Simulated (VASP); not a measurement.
Input of a VASP 6.6.1 run:

INCAR

```
SYSTEM = BaTiO3
PREC = Accurate
ENCUT = 600
EDIFF = 1E-6
ISMEAR = 0
SIGMA = 0.1922
LREAL = .FALSE.
LASPH = .TRUE.
NELM = 120
ALGO = Normal
ISIF = 2
LWAVE = .FALSE.
LCHARG = .FALSE.
GGA = RE
NBANDS = 28
GGA_COMPAT = .FALSE.
```

KPOINTS

```
Automatic mesh
0
G
  5 5 5
  0 0 0
```

Contents of POSCAR:

```
BaTiO3
1.0
    3.9510732400      0.0000000000      0.0000000000
    0.0000000000      3.9510732400      0.0000000000
    0.0000000000      0.0000000000      3.9510732400
Ba Ti O
1 1 3
Direct
    0.0000000000      0.0000000000      0.0000000000
    0.5000000000      0.5000000000      0.5000000000
    0.0000000000      0.5000000000      0.5000000000
    0.5000000000      0.0000000000      0.5000000000
    0.5000000000      0.5000000000      0.0000000000
```

Potentials or basis: VASP PAW PBE potentials, release 64 (Ba_sv, Ti_sv, O).

The run is started by

```sh
$ cat potpaw_PBE.64/Ba_sv/POTCAR potpaw_PBE.64/Ti_sv/POTCAR potpaw_PBE.64/O/POTCAR > POTCAR
$ mpirun -np 1 vasp_std > vasp.out
```

Question: Predict the band gap on the k mesh.

Answer: 1.95 eV.

Question: Estimate the pressure.

Answer: 14.5 GPa.

Caveat: the cell stands under pressure; the PAW data sets were made with another functional, which shifts forces and pressure a little; spin-orbit coupling is left out, which moves the levels of the heavy elements; an odd mesh through Γ misses points on the zone boundary, where band edges can lie.

Run time: the revPBE single point behind this (5 atoms in its input) took 34 s of wall time on one MPI rank of Intel Xeon (Emerald Rapids). The host was shared with other jobs.
